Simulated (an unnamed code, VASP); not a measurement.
Two plane-wave programs on Ti

```xyz
2
Lattice="1.4508 -2.5129 0.0000 1.4508 2.5129 0.0000 0.0000 0.0000 4.5908" Properties=species:S:1:pos:R:3 pbc="T T T"
Ti    1.4508   -0.8376    1.1477
Ti    1.4508    0.8376    3.4431
```

Alike in both runs: task single point; functional PBEsol; k mesh 13 × 13 × 7; occupations fermi-dirac, width 0.08 eV; no spin polarisation.

|  | VASP | unnamed code |
| --- | --- | --- |
| version | VASP 6.6.1 | unnamed code |
| potentials or method | VASP PAW PBE potentials, release 64 (Ti_sv) | PAW with the unnamed code's default frozen-core files, scalar-relativistic |
| plane-wave cutoff (eV) | 520 | 420 |
| valence electrons in the cell | 24 | 24 |

```csv
,VASP,unnamed code,unnamed code less VASP
pressure (GPa),-0.2,0.0,+0.25
"traceless stress, the component that is largest in VASP (GPa)",0.09,0.08,-0.004
```

VASP's potentials were made for PBE, not for PBEsol. With one functional, cell and mesh, what is left measures potentials, basis and numerics.

Time and hardware:

|  | VASP | unnamed code |
| --- | --- | --- |
| wall time | not given | 1.8 s |
| run on | 1 core | 2 threads |
| processor | Intel Xeon Platinum 8259CL (Skylake/Cascade Lake) | Arm Neoverse V1 |
| launch command | `mpirun -np 1 vasp_std > vasp.out` | `dft run input.yaml --threads 2 --pin off --max-ram 4096MiB --backend cpu --events-out ev --progress --plain --runs-dir out` |

Each time is that of a single run on a host shared with other jobs, which can slow it. A run may also have computed things that aren't shown. The unnamed code was a development build.
